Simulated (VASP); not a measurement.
# B16H3N17 in VASP: further runs

The runs below take B16H3N17 through single point, with PBE.

Everything below comes from runs of VASP 6.6.1. Logs are shortened: lines on timing, memory, paths and dates and some standing lists are left out, and cuts for length are marked.

**1. The cell of the first run**

The cell holds a slab with vacuum, 36 atoms: a = 10.040 Å, b = 10.040 Å, c = 12.000 Å, α = 90.00°, β = 90.00°, γ = 120.00°.

**2. Single point, PBE**

The input, INCAR:

```
SYSTEM = B16H3N17
ALGO = Normal ; EDIFF = 1E-6
ENCUT = 520 ; GGA = PE
GGA_COMPAT = .False. ; ISIF = 2
ISMEAR = 0 ; LASPH = .True.
LCHARG = .True. ; LELF = .True.
LREAL = Auto ; LVHAR = .True.
LWAVE = .False. ; NBANDS = 92
NELM = 120 ; NELMDL = -8
PREC = Accurate ; SIGMA = 0.02
```

The input, KPOINTS:

```
k-points
0
Gamma
  1 1 1
  0 0 0
```

The input, POSCAR:

```
B16H3N17
1.0
   10.0400000000      0.0000000000      0.0000000000
   -5.0200000000      8.6948950000      0.0000000000
    0.0000000000      0.0000000000     12.0000000000
B N H
16 17 3
Direct
   -0.0076095600     -0.0051103550      0.0620660000
   -0.0076641664      0.2448459700      0.0621598333
   -0.0076429279      0.4947978095      0.0622023333
   -0.0075848864      0.7448537331      0.0620895000
    0.2425781360     -0.0050568753      0.0617555000
    0.2424227707      0.2448568959      0.0621815833
    0.2423908614      0.4948635952      0.0623308333
    0.2425059575      0.7449356203      0.0621461667
    0.4924745568     -0.0050084561      0.0623312500
    0.4923992413      0.2447108332      0.0617615833
    0.4923575621      0.4948073554      0.0622745000
    0.4923703621      0.7449476963      0.0620663333
    0.7422669977     -0.0050729767      0.0617006667
    0.7422192433      0.2446934667      0.0618794167
    0.7423075760      0.4947101719      0.0620083333
    0.7423352210      0.7448624739      0.0621080000
    0.1590514607      0.0781911685      0.0620451667
    0.1590527463      0.3281893571      0.0623055833
    0.1590546602      0.5781880057      0.0622801667
    0.1590524402      0.8281851592      0.0620632500
    0.4090219145      0.0781731119      0.0610709167
    0.4090564854      0.3281693453      0.0622328333
    0.4090517093      0.5781952514      0.0623605833
    0.4090611782      0.8282159819      0.0619775833
    0.6590786046      0.0781874882      0.0609570000
    0.6590527410      0.3281855618      0.0616371667
    0.6590427006      0.5781782299      0.0621800833
    0.6590473924      0.8281886095      0.0620051667
    0.9090475259      0.0781896734      0.0620221667
    0.9090330493      0.3281718756      0.0621310833
    0.9090474773      0.5781774248      0.0621428333
    0.9090478852      0.8281848142      0.0620942500
    0.5311235535      1.0689455134      0.3672992500
    0.5665195816      0.9985355775      0.4013405000
    0.5920352709      1.1722402628      0.4071623333
    0.4192218532      1.0250536665      0.3912960833
```

Potentials or basis: VASP PAW PBE potentials, release 64 (B, N, H).

Launch:

```sh
$ cat potpaw_PBE.64/B/POTCAR potpaw_PBE.64/N/POTCAR potpaw_PBE.64/H/POTCAR > POTCAR
$ mpirun -np 1 vasp_gam > vasp.out
```

OUTCAR:

```text
SYSTEM = B16H3N17
   EDIFF = 1E-6
   ENCUT = 520
   GGA = PE
   ISIF = 2
   ISMEAR = 0
   LASPH = .True.
   LREAL = Auto
   NELM = 120
   NELMDL = -8
   PREC = Accurate

 ion  position               nearest neighbor table
   1  0.992  0.995  0.062-  29 1.45  17 1.45  32 1.45
   2  0.992  0.245  0.062-  30 1.45  29 1.45  18 1.45
   3  0.992  0.495  0.062-  30 1.45  31 1.45  19 1.45
   4  0.992  0.745  0.062-  20 1.45  31 1.45  32 1.45
   5  0.243  0.995  0.062-  21 1.45  20 1.45  17 1.45
   6  0.242  0.245  0.062-  22 1.45  17 1.45  18 1.45
[... 25 lines left out ...]
  32  0.909  0.828  0.062-   4 1.45   1 1.45  16 1.45
  33  0.531  0.069  0.367-  34 1.02  35 1.02  36 1.02
  34  0.567  0.999  0.401-  33 1.02
  35  0.592  0.172  0.407-  33 1.02
  36  0.419  0.025  0.391-  33 1.02

  LATTYP: Found a hexagonal cell.
 ALAT       =    10.0400000000
 C/A-ratio  =     1.1952191235

  Lattice vectors:

 A1 = (  10.0400000000,   0.0000000000,   0.0000000000)
 A2 = (  -5.0200000000,   8.6948950000,   0.0000000000)
 A3 = (   0.0000000000,   0.0000000000,  12.0000000000)

Analysis of symmetry for initial positions (statically):
=====================================================================
 Subroutine PRICEL returns:
 Original cell was already a primitive cell.

 Routine SETGRP: Setting up the symmetry group for a
 hexagonal supercell.

 Subroutine GETGRP returns: Found  1 space group operations
 (whereof  1 operations were pure point group operations)
 out of a pool of 24 trial point group operations.

The static configuration has the point symmetry C_1 .

Analysis of symmetry for dynamics (positions and initial velocities):
=====================================================================
 Subroutine PRICEL returns:
 Original cell was already a primitive cell.

 Routine SETGRP: Setting up the symmetry group for a
 hexagonal supercell.

 Subroutine GETGRP returns: Found  1 space group operations
 (whereof  1 operations were pure point group operations)
 out of a pool of 24 trial point group operations.

The dynamic configuration has the point symmetry C_1 .

 Subroutine INISYM returns: Found  1 space group operations
 (whereof  1 operations are pure point group operations),
 and found     1 'primitive' translations

----------------------------------------------------------------------------------------

                                     Primitive cell

  volume of cell :    1047.5609

  direct lattice vectors                    reciprocal lattice vectors
    10.040000000  0.000000000  0.000000000     0.099601594  0.057505007  0.000000000
    -5.020000000  8.694895000  0.000000000     0.000000000  0.115010014  0.000000000
     0.000000000  0.000000000 12.000000000     0.000000000  0.000000000  0.083333333

  length of vectors
    10.040000000 10.039999953 12.000000000     0.115010014  0.115010014  0.083333333

  position of ions in fractional coordinates (direct lattice)
     0.992390440  0.994889645  0.062066000
     0.992335834  0.244845970  0.062159833
     0.992357072  0.494797809  0.062202333
     0.992415114  0.744853733  0.062089500
     0.242578136  0.994943125  0.061755500
     0.242422771  0.244856896  0.062181583
[... 28 lines left out ...]
     0.592035271  0.172240263  0.407162333
     0.419221853  0.025053666  0.391296083

  ion indices of the primitive-cell ions
   primitive index   ion index
                 1           1
                 2           2
                 3           3
                 4           4
                 5           5
                 6           6
[... 28 lines left out ...]
                35          35
                36          36

----------------------------------------------------------------------------------------

 KPOINTS: k-points

Automatic generation of k-mesh.
 Grid dimensions read from file:
 generate k-points for:    1    1    1

 Generating k-lattice:

  Cartesian coordinates                     Fractional coordinates (reciprocal lattice)
     0.099601594  0.057505007  0.000000000     1.000000000  0.000000000  0.000000000
     0.000000000  0.115010014  0.000000000     0.000000000  1.000000000  0.000000000
     0.000000000  0.000000000  0.083333333     0.000000000  0.000000000  1.000000000

  Length of vectors
     0.115010014  0.115010014  0.083333333

  Shift w.r.t. Gamma in fractional coordinates (k-lattice)
     0.000000000  0.000000000  0.000000000

 Subroutine IBZKPT returns following result:
 ===========================================

 Found      1 irreducible k-points:

 Following reciprocal coordinates:
            Coordinates               Weight
  0.000000  0.000000  0.000000      1.000000
   k-points           NKPTS =      1   k-points in BZ     NKDIM =      1   number of bands    NBANDS=     92
   number of dos      NEDOS =    301   number of ions     NIONS =     36
   total plane-waves  NPLWV = 576000
   dimension x,y,z NGX =    80 NGY =   80 NGZ =   90
   dimension x,y,z NGXF=   160 NGYF=  160 NGZF=  180
   ions per type =              16  17   3
   NGX,Y,Z   is equivalent  to a cutoff of  13.25, 13.25, 12.47 a.u.
   NGXF,Y,Z  is equivalent  to a cutoff of  26.49, 26.49, 24.94 a.u.
 SYSTEM =  B16H3N17
   PREC   = accura    normal or accurate (medium, high low for compatibility)
   ISTART =      0    job   : 0-new  1-cont  2-samecut
   ICHARG =      2    charge: 1-file 2-atom 10-const
   ISPIN  =      1    spin polarized calculation?
   LNONCOLLINEAR =      F non collinear calculations
   LSORBIT =      F    spin-orbit coupling
   LASPH  =      T    aspherical Exc in radial PAW
   ENCUT  =  520.0 eV  38.22 Ry    6.18 a.u.  18.67 18.67 22.31*2*pi/ulx,y,z
   NELM   =    120;   NELMIN=  2; NELMDL= -8     # of ELM steps
   EDIFF  = 0.1E-05   stopping-criterion for ELM
   LREAL  =      T    real-space projection
   EDIFFG = 0.1E-04   stopping-criterion for IOM
   NSW    =      0    number of steps for IOM
[... 5 lines left out ...]
   TEBEG  =    0.0;   TEEND  =   0.0 temperature during run
   PSTRESS=    0.0 pullay stress
   NELECT =     136.0000    total number of electrons
   NUPDOWN=      -1.0000    fix difference up-down
   EMIN   =  10.00;   EMAX   =-10.00  energy-range for DOS
   EFERMI =   0.00;   METHOD = LEGACY
   ISMEAR =     0;   SIGMA  =   0.02  broadening in eV -4-tet -1-fermi 0-gaus
   EFERMI_NEDOS =   21; number of points for ismear=-14 and -15
   IALGO  =     38    algorithm
   IMIX   =      4    mixing-type and parameters
     AMIX     =   0.40;   BMIX     =  1.00
     AMIX_MAG =   1.60;   BMIX_MAG =  1.00
  volume/ion in A,a.u.               =      29.10       196.37
  Fermi-wavevector in a.u.,A,eV,Ry     =   0.828949  1.566487  9.349341  0.687157
  Thomas-Fermi vector in A             =   1.941413
   LORBIT       =      0    0 simple, 1 ext, 2 COOP (PROOUT), +10 PAW based schemes
   GGA     = PE    functional components
   LHFCALC =     F    Hartree Fock is set to
   AEXX    =    0.0000 exact exchange contribution
   IVDW    =     0    specifies the selected vdW correction
   LEPSILON=     F    determine dielectric tensor
   LRPA    =     F    only Hartree local field effects (RPA)
 non-spin polarized calculation
 Gauss-broadening in eV      SIGMA  =   0.02
  energy-cutoff  :      520.00
  volume of cell :     1047.56
 maximum number of plane-waves:     14138
 NGX is ok and might be reduce to    80
   NGX = 37   NGY = 37   NGZ = 45

 number of electron     135.9999991 magnetization

 Free energy of the ion-electron system (eV)
  ---------------------------------------------------
  ext. energy  EPLUGINS =         0.00000000
  ---------------------------------------------------
  free energy    TOTEN  =      -300.91038086 eV

  energy without entropy =     -300.91038086  energy(sigma->0) =     -300.91038086

 E-fermi :  -3.8413     XC(G=0):  -3.8590

 val. band max:       -3.9483520544   @ k =   0.0000   0.0000   0.0000
 cond. band min:       0.9657266915   @ k =   0.0000   0.0000   0.0000
 fundamental gap:      4.9140787459
 Fermi energy:        -3.8412927720

 k-point     1 :       0.0000    0.0000    0.0000
  band No.  band energies     occupation
      1     -20.9398      2.00000
      2     -19.8088      2.00000
      3     -19.8034      2.00000
      4     -19.8026      2.00000
      5     -19.7872      2.00000
      6     -19.7851      2.00000
[... 72 lines left out ...]
     79       2.4281      0.00000
     80       2.5331      0.00000
 [bands above 80 left out]

------------------------ aborting loop because EDIFF is reached ----------------------------------------

  FORCE on cell =-STRESS in cart. coord.  units (eV):
  Direction    XX          YY          ZZ          XY          YZ          ZX
  --------------------------------------------------------------------------------------
  -------------------------------------------------------------------------------------
  Total        1.5586354      1.5484304     -0.3999191      0.0091659     -0.0078634      0.0034542
  in kB        2.3838330      2.3682250     -0.6116507      0.0140187     -0.0120265      0.0052830
  external PRESSURE =       1.3801358 kB  Pullay stress =       0.0000000 kB

 VOLUME and BASIS-vectors are now :
 -----------------------------------------------------------------------------
  energy-cutoff  :      520.00
  volume of cell :     1047.56
      direct lattice vectors                 reciprocal lattice vectors
    10.040000000  0.000000000  0.000000000     0.099601594  0.057505007  0.000000000
    -5.020000000  8.694895000  0.000000000     0.000000000  0.115010014  0.000000000
     0.000000000  0.000000000 12.000000000     0.000000000  0.000000000  0.083333333

 POSITION                                       TOTAL-FORCE (eV/Angst)
 -----------------------------------------------------------------------------------
      4.96925      8.65046      0.74479        -0.001938      0.002619     -0.000678
      8.73392      2.12891      0.74592        -0.003103     -0.001048      0.000465
      7.47938      4.30221      0.74643         0.000694     -0.004083     -0.000903
      6.22468      6.47642      0.74507         0.001210      0.000502      0.002696
     -2.55913      8.65093      0.74107         0.007101      0.002139     -0.000948
      1.20474      2.12900      0.74618        -0.000723     -0.000993      0.001479
[... 28 lines left out ...]
      5.07939      1.49761      4.88595         0.001560      0.011297     -0.021284
      4.08322      0.21784      4.69555        -0.003898     -0.000214     -0.021083
 -----------------------------------------------------------------------------------
    total drift:                               -0.005369      0.001501     -0.000939

  FREE ENERGIE OF THE ION-ELECTRON SYSTEM (eV)
  ---------------------------------------------------
  free  energy   TOTEN  =      -300.9103808632 eV

  energy  without entropy=     -300.9103808632  energy(sigma->0) =     -300.91038086
```

Wall time 7.3 min (1 thread of Intel Xeon 8259CL, shared host); peak memory 1 GiB.

What came out:

```
Free energy            : -300.9104 eV
Largest force          : 0.062 eV/Å
Band gap on the k mesh : 4.91 eV
```

Forces on the atoms (eV/Å):
```
B   -0.002  0.003 -0.001
B   -0.003 -0.001  0.000
B    0.001 -0.004 -0.001
B    0.001  0.001  0.003
B    0.007  0.002 -0.001
B   -0.001 -0.001  0.001
B   -0.001 -0.001 -0.001
B    0.000  0.003 -0.001
B    0.006  0.016 -0.033
B    0.004 -0.016  0.020
B   -0.001 -0.001  0.000
B   -0.006  0.004  0.016
B   -0.013  0.016  0.007
B    0.004 -0.018 -0.005
B    0.002  0.002  0.001
B    0.003  0.000 -0.001
N   -0.001  0.000 -0.001
N    0.001  0.001  0.000
N    0.001  0.000  0.000
N   -0.002 -0.001  0.002
N   -0.011  0.007  0.003
N   -0.004  0.005 -0.010
N    0.001 -0.002 -0.007
N    0.003 -0.012  0.015
N    0.009 -0.001  0.000
N   -0.005  0.007  0.001
N   -0.001  0.000 -0.001
N    0.002 -0.007 -0.004
N    0.005 -0.002 -0.004
N    0.001  0.006  0.002
N   -0.002  0.001  0.000
N   -0.001 -0.002  0.000
N   -0.007 -0.009  0.061
H    0.009 -0.005 -0.020
H    0.002  0.011 -0.021
H   -0.004  0.000 -0.021
```

Caveat: the k points lie up to 0.72 Å⁻¹ apart; there is no dipole correction, which matters where the two faces differ.

(Part 1 of 2 ends here.)
